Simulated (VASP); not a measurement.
# BiSb4 (P-62m) in VASP: single point with PBE

Aim: the single point of BiSb4 with PBE.

All numbers are computed with VASP 6.6.1; they aren't measurements. Logs are shortened: lines on timing, memory, paths and dates and some standing lists are left out, and cuts for length are marked.

**1. The cell of the first run**

It takes space group P-62m (No. 189, hexagonal). Conventional cell: a = 6.485 Å, b = 6.485 Å, c = 5.938 Å, α = 90.00°, β = 90.00°, γ = 120.00°. Sb (site symmetry -62m) has 6 Sb at 2.91 to 3.58 Å and 2 Bi at 2.97 Å within 3.8 Å. Within 3.8 Å of Sb (site symmetry m2m) lie 6 Sb at 2.91 to 3.58 Å. Bi (site symmetry -62m) has 2 Sb at 2.97 Å within 3.9 Å.

The cell was generated, and may not be a known phase.

**2. Single point, PBE**

INCAR reads:

```
SYSTEM = BiSb4
  PREC = Accurate
  ENCUT = 500
  EDIFF = 1E-6
  ISMEAR = 0
  SIGMA = 0.2
  LREAL = .False.
  LASPH = .True.
  NELM = 120
  ALGO = Normal
  ISIF = 2
  LWAVE = .False.
  LCHARG = .True.
  GGA = PE
  LELF = .True.
  LVHAR = .True.
  NBANDS = 26
  GGA_COMPAT = .False.
```

KPOINTS reads:

```
Automatic mesh
0
Gamma
  3 3 3
  0 0 0
```

POSCAR reads:

```
BiSb4
1.0
    6.4854096705     -0.0000000032      0.0000000000
   -3.2427048325      5.6165295302      0.0000000000
    0.0000000000      0.0000000000      5.9378603049
Sb Bi
4 1
Direct
    0.0000000000      0.0000000000      0.5000000000
    0.5519568870      0.0000000000      0.5000000000
    0.0000000000      0.5519568870      0.5000000000
    0.4480431130      0.4480431130      0.5000000000
    0.0000000000      0.0000000000      0.0000000000
```

Potentials or basis: VASP PAW PBE potentials, release 64 (Sb, Bi_d).

Command:

```bash
$ cat potpaw_PBE.64/Sb/POTCAR potpaw_PBE.64/Bi_d/POTCAR > POTCAR
$ mpirun -np 1 vasp_std > vasp.out
```

OUTCAR:

```text
SYSTEM = BiSb4
   PREC = Accurate
   ENCUT = 500
   EDIFF = 1E-6
   ISMEAR = 0
   LREAL = .False.
   LASPH = .True.
   NELM = 120
   ISIF = 2
   GGA = PE

 ion  position               nearest neighbor table
   1  0.000  0.000  0.500-   4 2.91   2 2.91   3 2.91   5 2.97   5 2.97   4 3.58   2 3.58   3 3.58

   2  0.552  0.000  0.500-   1 2.91   3 3.29   3 3.29   4 3.29   4 3.29   1 3.58
   3  0.000  0.552  0.500-   1 2.91   2 3.29   2 3.29   4 3.29   4 3.29   1 3.58
   4  0.448  0.448  0.500-   1 2.91   3 3.29   3 3.29   2 3.29   2 3.29   1 3.58
   5  0.000  0.000  0.000-   1 2.97   1 2.97

  LATTYP: Found a hexagonal cell.
 ALAT       =     6.4854096705
 C/A-ratio  =     0.9155721237

  Lattice vectors:

 A1 = (   6.4854096705,  -0.0000000032,   0.0000000000)
 A2 = (  -3.2427048325,   5.6165295302,   0.0000000000)
 A3 = (   0.0000000000,   0.0000000000,   5.9378603049)

Analysis of symmetry for initial positions (statically):
=====================================================================
 Subroutine PRICEL returns:
 Original cell was already a primitive cell.

 Routine SETGRP: Setting up the symmetry group for a
 hexagonal supercell.

 Subroutine GETGRP returns: Found 12 space group operations
 (whereof 12 operations were pure point group operations)
 out of a pool of 24 trial point group operations.

The static configuration has the point symmetry D_3h.

Analysis of symmetry for dynamics (positions and initial velocities):
=====================================================================
 Subroutine PRICEL returns:
 Original cell was already a primitive cell.

 Routine SETGRP: Setting up the symmetry group for a
 hexagonal supercell.

 Subroutine GETGRP returns: Found 12 space group operations
 (whereof 12 operations were pure point group operations)
 out of a pool of 24 trial point group operations.

The dynamic configuration has the point symmetry D_3h.

 Subroutine INISYM returns: Found 12 space group operations
 (whereof 12 operations are pure point group operations),
 and found     1 'primitive' translations

----------------------------------------------------------------------------------------

                                     Primitive cell

  volume of cell :     216.2895

  direct lattice vectors                    reciprocal lattice vectors
     6.485409671 -0.000000003  0.000000000     0.154192264  0.089022945  0.000000000
    -3.242704832  5.616529530  0.000000000     0.000000000  0.178045890  0.000000000
     0.000000000  0.000000000  5.937860305     0.000000000  0.000000000  0.168410833

  length of vectors
     6.485409671  6.485409671  5.937860305     0.178045890  0.178045890  0.168410833

  position of ions in fractional coordinates (direct lattice)
     0.000000000  0.000000000  0.500000000
     0.551956887  0.000000000  0.500000000
     1.000000000  0.551956887  0.500000000
     0.448043113  0.448043113  0.500000000
     0.000000000  0.000000000  0.000000000

  ion indices of the primitive-cell ions
   primitive index   ion index
                 1           1
                 2           2
                 3           3
                 4           4
                 5           5

----------------------------------------------------------------------------------------

 KPOINTS: Automatic mesh

Automatic generation of k-mesh.
 Grid dimensions read from file:
 generate k-points for:    3    3    3

 Generating k-lattice:

  Cartesian coordinates                     Fractional coordinates (reciprocal lattice)
     0.051397421  0.029674315  0.000000000     0.333333333 -0.000000000  0.000000000
     0.000000000  0.059348630  0.000000000     0.000000000  0.333333333  0.000000000
     0.000000000  0.000000000  0.056136944     0.000000000  0.000000000  0.333333333

  Length of vectors
     0.059348630  0.059348630  0.056136944

  Shift w.r.t. Gamma in fractional coordinates (k-lattice)
     0.000000000  0.000000000  0.000000000

 Subroutine IBZKPT returns following result:
 ===========================================

 Found      6 irreducible k-points:

 Following reciprocal coordinates:
            Coordinates               Weight
  0.000000  0.000000  0.000000      1.000000
  0.333333  0.000000  0.000000      6.000000
  0.333333  0.333333  0.000000      2.000000
  0.000000  0.000000  0.333333      2.000000
  0.333333  0.000000  0.333333     12.000000
  0.333333  0.333333  0.333333      4.000000
   k-points           NKPTS =      6   k-points in BZ     NKDIM =      6   number of bands    NBANDS=     26
   number of dos      NEDOS =    301   number of ions     NIONS =      5
   total plane-waves  NPLWV = 110592
   dimension x,y,z NGX =    48 NGY =   48 NGZ =   48
   dimension x,y,z NGXF=    96 NGYF=   96 NGZF=   96
   ions per type =               4   1
   NGX,Y,Z   is equivalent  to a cutoff of  12.30, 12.30, 13.44 a.u.
   NGXF,Y,Z  is equivalent  to a cutoff of  24.61, 24.61, 26.88 a.u.
 SYSTEM =  BiSb4
   PREC   = accura    normal or accurate (medium, high low for compatibility)
   ISTART =      0    job   : 0-new  1-cont  2-samecut
   ICHARG =      2    charge: 1-file 2-atom 10-const
   ISPIN  =      1    spin polarized calculation?
   LNONCOLLINEAR =      F non collinear calculations
   LSORBIT =      F    spin-orbit coupling
   LASPH  =      T    aspherical Exc in radial PAW
   ENCUT  =  500.0 eV  36.75 Ry    6.06 a.u.  11.82 11.82 10.83*2*pi/ulx,y,z
   NELM   =    120;   NELMIN=  2; NELMDL= -5     # of ELM steps
   EDIFF  = 0.1E-05   stopping-criterion for ELM
   LREAL  =      F    real-space projection
   EDIFFG = 0.1E-04   stopping-criterion for IOM
   NSW    =      0    number of steps for IOM
   IBRION =     -1    ionic relax: 0-MD 1-quasi-New 2-CG
   NFREE  =      0    steps in history (QN), initial steepest desc. (CG)
   ISIF   =      2    stress and relaxation
   ISYM   =      2    0-nonsym 1-usesym 2-fastsym
   POTIM  = 0.5000    time-step for ionic-motion
   TEBEG  =    0.0;   TEEND  =   0.0 temperature during run
   PSTRESS=    0.0 pullay stress
   NELECT =      35.0000    total number of electrons
   NUPDOWN=      -1.0000    fix difference up-down
   EMIN   =  10.00;   EMAX   =-10.00  energy-range for DOS
   EFERMI =   0.00;   METHOD = LEGACY
   ISMEAR =     0;   SIGMA  =   0.20  broadening in eV -4-tet -1-fermi 0-gaus
   EFERMI_NEDOS =   21; number of points for ismear=-14 and -15
   IALGO  =     38    algorithm
   IMIX   =      4    mixing-type and parameters
     AMIX     =   0.40;   BMIX     =  1.00
     AMIX_MAG =   1.60;   BMIX_MAG =  1.00
  volume/ion in A,a.u.               =      43.26       291.92
  Fermi-wavevector in a.u.,A,eV,Ry     =   0.892111  1.685846 10.828367  0.795863
  Thomas-Fermi vector in A             =   2.014018
   LORBIT       =      0    0 simple, 1 ext, 2 COOP (PROOUT), +10 PAW based schemes
   GGA     = PE    functional components
   LHFCALC =     F    Hartree Fock is set to
   AEXX    =    0.0000 exact exchange contribution
   IVDW    =     0    specifies the selected vdW correction
   LEPSILON=     F    determine dielectric tensor
   LRPA    =     F    only Hartree local field effects (RPA)
 non-spin polarized calculation
 Gauss-broadening in eV      SIGMA  =   0.20
  energy-cutoff  :      500.00
  volume of cell :      216.29
 maximum number of plane-waves:      5532
 NGX is ok and might be reduce to    48

 number of electron      34.9999997 magnetization

 Free energy of the ion-electron system (eV)
  ---------------------------------------------------
  ext. energy  EPLUGINS =         0.00000000
  ---------------------------------------------------
  free energy    TOTEN  =       -17.06280338 eV

  energy without entropy =      -16.96458723  energy(sigma->0) =      -17.01369531

 E-fermi :   3.5608     XC(G=0):  -7.8956

 val. band max:        3.4193630277   @ k =   0.3333   0.0000   0.3333
 cond. band min:       3.6994776207   @ k =   0.0000   0.0000   0.0000
 fundamental gap:      0.2801145930
 Fermi energy:         3.5607557817

 k-point     1 :       0.0000    0.0000    0.0000
  band No.  band energies     occupation
      1     -19.2187      2.00000
      2     -19.2187      2.00000
      3     -19.2151      2.00000
      4     -19.1847      2.00000
      5     -19.1847      2.00000
      6      -8.4392      2.00000
[... 18 lines left out ...]
     25       7.8127      0.00000
     26       8.5610      0.00000

 k-point     2 :       0.3333    0.0000    0.0000
  band No.  band energies     occupation
      1     -19.2188      2.00000
      2     -19.2187      2.00000
      3     -19.2151      2.00000
      4     -19.1848      2.00000
      5     -19.1848      2.00000
      6      -8.1753      2.00000
[... 18 lines left out ...]
     25       8.3442      0.00000
     26       8.4578      0.00000

 k-point     3 :       0.3333    0.3333    0.0000
  band No.  band energies     occupation
      1     -19.2188      2.00000
      2     -19.2188      2.00000
      3     -19.2151      2.00000
      4     -19.1848      2.00000
      5     -19.1848      2.00000
      6      -8.0107      2.00000
[... 18 lines left out ...]
     25       8.8358      0.00000
     26       8.8358      0.00000

 k-point     4 :       0.0000    0.0000    0.3333
  band No.  band energies     occupation
      1     -19.2188      2.00000
      2     -19.2188      2.00000
      3     -19.2153      2.00000
      4     -19.1853      2.00000
      5     -19.1853      2.00000
      6      -8.1316      2.00000
[... 18 lines left out ...]
     25       8.3961      0.00000
     26       8.5762      0.00000

 k-point     5 :       0.3333    0.0000    0.3333
  band No.  band energies     occupation
      1     -19.2188      2.00000
      2     -19.2187      2.00000
      3     -19.2152      2.00000
      4     -19.1853      2.00000
      5     -19.1853      2.00000
      6      -7.7932      2.00000
[... 18 lines left out ...]
     25       8.3233      0.00000
     26       8.4435      0.00000

 k-point     6 :       0.3333    0.3333    0.3333
  band No.  band energies     occupation
      1     -19.2187      2.00000
      2     -19.2187      2.00000
      3     -19.2152      2.00000
      4     -19.1853      2.00000
      5     -19.1853      2.00000
      6      -7.5729      2.00000
[... 18 lines left out ...]
     25       6.6347      0.00000
     26       8.5403      0.00000

------------------------ aborting loop because EDIFF is reached ----------------------------------------

  FORCE on cell =-STRESS in cart. coord.  units (eV):
  Direction    XX          YY          ZZ          XY          YZ          ZX
  --------------------------------------------------------------------------------------
  -------------------------------------------------------------------------------------
  Total        0.2256025      0.2256025      0.0119241     -0.0000000      0.0000000      0.0000000
  in kB        1.6711638      1.6711638      0.0883287     -0.0000000      0.0000000      0.0000000
  external PRESSURE =       1.1435521 kB  Pullay stress =       0.0000000 kB

 VOLUME and BASIS-vectors are now :
 -----------------------------------------------------------------------------
  energy-cutoff  :      500.00
  volume of cell :      216.29
      direct lattice vectors                 reciprocal lattice vectors
     6.485409671 -0.000000003  0.000000000     0.154192264  0.089022945  0.000000000
    -3.242704832  5.616529530  0.000000000     0.000000000  0.178045890  0.000000000
     0.000000000  0.000000000  5.937860305     0.000000000  0.000000000  0.168410833

 POSITION                                       TOTAL-FORCE (eV/Angst)
 -----------------------------------------------------------------------------------
      0.00000      0.00000      2.96893         0.000000      0.000000     -0.000000
      3.57967     -0.00000      2.96893         0.007186     -0.000000     -0.000000
     -1.78983      3.10008      2.96893        -0.003593      0.006224      0.000000
      1.45287      2.51645      2.96893        -0.003593     -0.006224     -0.000000
      0.00000      0.00000      0.00000         0.000000      0.000000     -0.000000
 -----------------------------------------------------------------------------------
    total drift:                                0.000000      0.000000      0.000000

  FREE ENERGIE OF THE ION-ELECTRON SYSTEM (eV)
  ---------------------------------------------------
  free  energy   TOTEN  =       -17.0628033796 eV

  energy  without entropy=      -16.9645872324  energy(sigma->0) =      -17.01369531
```

It used 61 s of CPU time on 1 thread of Intel Xeon 8481C (shared host).

What came out:

```
Free energy            : -17.0628 eV
Pressure               : 0.1 GPa
Largest force          : 0.007 eV/Å
Band gap on the k mesh : zero (an odd number of electrons rules out a gap without spin polarisation)
```

Forces in eV/Å, atoms in the order of the input:
```
Sb   0.000  0.000  0.000
Sb   0.007  0.000  0.000
Sb  -0.004  0.006  0.000
Sb  -0.004 -0.006  0.000
Bi   0.000  0.000  0.000
```

Levels at points of the mesh, in eV from the Fermi level:
```csv
k point,band 15,band 16,band 17,band 18,band 19,band 20
"(0.00, 0.00, 0.00)",-0.98,0.14,0.14,0.45,0.45,2.79
```

Caveat: the k points lie up to 0.37 Å⁻¹ apart, too coarse for converged energies and pressures of a metal; spin-orbit coupling is left out, which moves the levels of the heavy elements; an odd number of electrons without spin polarisation forces a metal; a magnetic or distorted state may lie lower.

The gap in the log of VASP goes by the Fermi energy; the results here count the filled bands.